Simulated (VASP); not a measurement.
A run of VASP 6.6.1 is set up as follows.

The input INCAR:

```
PREC = Accurate ; ENCUT = 520
EDIFF = 1E-6 ; ISMEAR = -1
SIGMA = 0.01 ; LREAL = Auto
LASPH = T ; NELM = 120
ALGO = Normal ; ISIF = 2
LWAVE = F ; LCHARG = F
GGA = PE ; NELECT = 130.0
NBANDS = 87 ; GGA_COMPAT = F
```

KPOINTS

```
regular mesh
0
Gamma
  1 1 1
```

The input POSCAR:

```
Al15ZnN15
1.0
    6.2595139100      0.0000000600      0.0000000000
   -3.1297570100      5.4208980300      0.0000000000
    0.0000000000      0.0000000000     10.0348065900
Al Zn N
15 1 15
Direct
    0.3328117563      0.1702252975      0.1837243183
    0.3367157938      0.1645585242      0.7575202304
    0.1559655106      0.3346270269      0.9917082019
    0.3347618888      0.6608917858      0.2450453806
    0.1671846419      0.7923617021      0.5056187137
    0.3423330844      0.6653777584      0.7529281140
    0.1661110395      0.8236353027      0.9972138387
    0.8236146953      0.1682132638      0.2447303770
    0.6987674705      0.3659391760      0.5104616570
    0.8252454245      0.1595086175      0.7532047511
    0.6784381094      0.3455462451      0.9951588912
    0.8391355452      0.6748145657      0.2460435065
    0.6667475750      0.8359874941      0.4999497454
    0.8382681582      0.6770577364      0.7492870872
    0.6680681807      0.8345609777      0.9993066543
    0.1421361205      0.3336843788      0.5167258535
    0.1556436917      0.3298741243      0.1862577005
    0.3344850886      0.1663790713      0.9608126388
    0.1624701940      0.3221222721      0.7166057398
    0.3447037775      0.6545668189      0.4361984420
    0.1708124990      0.8321573224      0.1908401505
    0.3363593190      0.6662986391      0.9417712155
    0.1799903311      0.8374547841      0.6899999455
    0.7843945705      0.1589148049      0.4368728944
    0.6701597653      0.3463656666      0.1867394237
    0.8240658264      0.1647155039      0.9417605527
    0.6654977302      0.3399728144      0.6955938749
    0.8556289338      0.6888068966      0.4437490608
    0.6678695112      0.8343294662      0.1927358522
    0.8407986035      0.6746212397      0.9378682006
    0.6676734288      0.8338992792      0.6901423498
```

Potentials or basis: VASP PAW PBE potentials, release 64 (Al, Zn, N).

Launch:

```sh
$ cat potpaw_PBE.64/Al/POTCAR potpaw_PBE.64/Zn/POTCAR potpaw_PBE.64/N/POTCAR > POTCAR
$ mpirun -np 1 vasp_gam > vasp.out
```

Question: Predict the largest force.

Answer: 0.065 eV/Å.

Forces on the atoms (eV/Å):
```
Al  -0.004  0.007 -0.002
Al   0.000 -0.001 -0.005
Al   0.003 -0.003  0.001
Al  -0.002 -0.001  0.002
Al  -0.004 -0.017 -0.006
Al   0.000 -0.004 -0.005
Al  -0.001  0.000 -0.003
Al   0.002  0.005 -0.001
Al  -0.003  0.003  0.001
Al   0.006  0.006  0.000
Al  -0.002 -0.002 -0.004
Al   0.004 -0.005  0.002
Al   0.001 -0.003 -0.005
Al   0.001  0.001 -0.003
Al   0.003  0.003 -0.006
Zn   0.008 -0.028  0.000
N   -0.010  0.007  0.004
N   -0.001  0.002 -0.005
N   -0.003 -0.003  0.037
N    0.018  0.056 -0.028
N    0.000 -0.006  0.000
N    0.000 -0.003  0.004
N   -0.001  0.000  0.011
N   -0.019 -0.024 -0.024
N    0.006  0.000  0.010
N    0.002  0.000  0.003
N    0.004 -0.001  0.013
N   -0.012  0.009 -0.006
N   -0.001 -0.001  0.007
N    0.000 -0.002  0.006
N    0.002  0.006  0.000
```

Caveat: the k points lie up to 1.16 Å⁻¹ apart, too coarse for converged energies, forces and pressures; the cell carries a net charge on a neutralising background, which shifts energy and pressure.

Timing: the PBE single point behind this (31 atoms in its input) took 71 s (wall time) on one MPI rank of AMD EPYC 7R43 (Zen 3). The host was shared with other jobs, which can slow a run.
